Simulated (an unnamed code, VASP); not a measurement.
# CO2: VASP beside the unnamed code

Contents of INCAR:

```
SYSTEM = CO2
PREC = Accurate ; ENCUT = 520
EDIFF = 1E-6 ; ISMEAR = 0
SIGMA = 0.01 ; LREAL = .False.
LASPH = .True. ; NELM = 100
ALGO = Normal ; ISIF = 2
LWAVE = .False. ; LCHARG = .False.
GGA = PE ; NBANDS = 25
```

KPOINTS

```
Automatic mesh
0
Gamma
  8 8 8
  0 0 0
```

The input POSCAR:

```
CO2
1.0
   -1.9620670178      1.9620670178      2.9619133244
    1.9620670178     -1.9620670178      2.9619133244
    1.9620670178      1.9620670178     -2.9619133244
C O
2 4
Direct
    0.0000000000      0.0000000000      0.0000000000
    0.7500000000      0.2500000000      0.5000000000
    0.3750000000      0.2893442463      0.4143442463
    0.7106557537      0.1250000000      0.0856557537
    0.8750000000      0.9606557537      0.5856557537
    0.0393442463      0.6250000000      0.9143442463
```

Input for the unnamed code:

```yaml
crystal:
  lattice:
    - [-1.9620670178, 1.9620670178, 2.9619133244]
    - [1.9620670178, -1.9620670178, 2.9619133244]
    - [1.9620670178, 1.9620670178, -2.9619133244]
  atoms:
    - { symbol: C, position: [0.0, 0.0, 0.0] }
    - { symbol: C, position: [0.75, 0.25, 0.5] }
    - { symbol: O, position: [0.375, 0.2893442463, 0.4143442463] }
    - { symbol: O, position: [0.7106557537, 0.125, 0.0856557537] }
    - { symbol: O, position: [0.875, 0.9606557537, 0.5856557537] }
    - { symbol: O, position: [0.0393442463, 0.625, 0.9143442463] }
kpoints:
  mp_grid: { grid: [8, 8, 8] }
hamiltonian:
  xc: pbe
scf:
  occupations: { method: fixed }
  n_extra_bands: 5
output:
  forces: true
  stress: true
  eigenvalues: true
```

Alike in both runs: task single point; functional PBE; k mesh 8 × 8 × 8; no spin polarisation.

```csv
,VASP,unnamed code
version,VASP 6.6.1,unnamed code
potentials or method,"VASP PAW PBE potentials, release 64 (C, O)","plane waves, PAW"
plane-wave cutoff (eV),520,420
occupations,"gaussian, width 0.01 eV",fixed
valence electrons in the cell,32,32
```

|  | VASP | unnamed code | unnamed code less VASP |
| --- | --- | --- | --- |
| gap on the k mesh at the Fermi level (eV) | 7.76 | 7.83 | +0.074 |
| pressure (GPa) | 9.9 | 8.4 | -1.48 |
| traceless stress, the component that is largest in VASP (GPa) | -0.67 | -0.50 | +0.171 |
| rms of the force components (eV/Å) | 0.242 | 0.206 | -0.0363 |

Atom by atom the forces differ by 0.036 eV/Å (rms over components).

Cost of the runs:

|  | VASP | unnamed code |
| --- | --- | --- |
| wall time | not given | 1.1 s |
| run on | 1 core | 2 threads |
| processor | Intel Xeon 6975P-C (Granite Rapids) | Intel Xeon 6975P-C (Granite Rapids) |
| launch command | `mpirun -np 1 vasp_std > vasp.out` | `dft run input.yaml --threads 2 --pin off --max-ram 3686MiB --backend cpu --events-out ev --progress --plain --runs-dir out` |

Each run was timed once on a host shared with other jobs, which can slow it. A time includes anything else that the run computed. The unnamed code was a development build. These times show the scale of the cost.
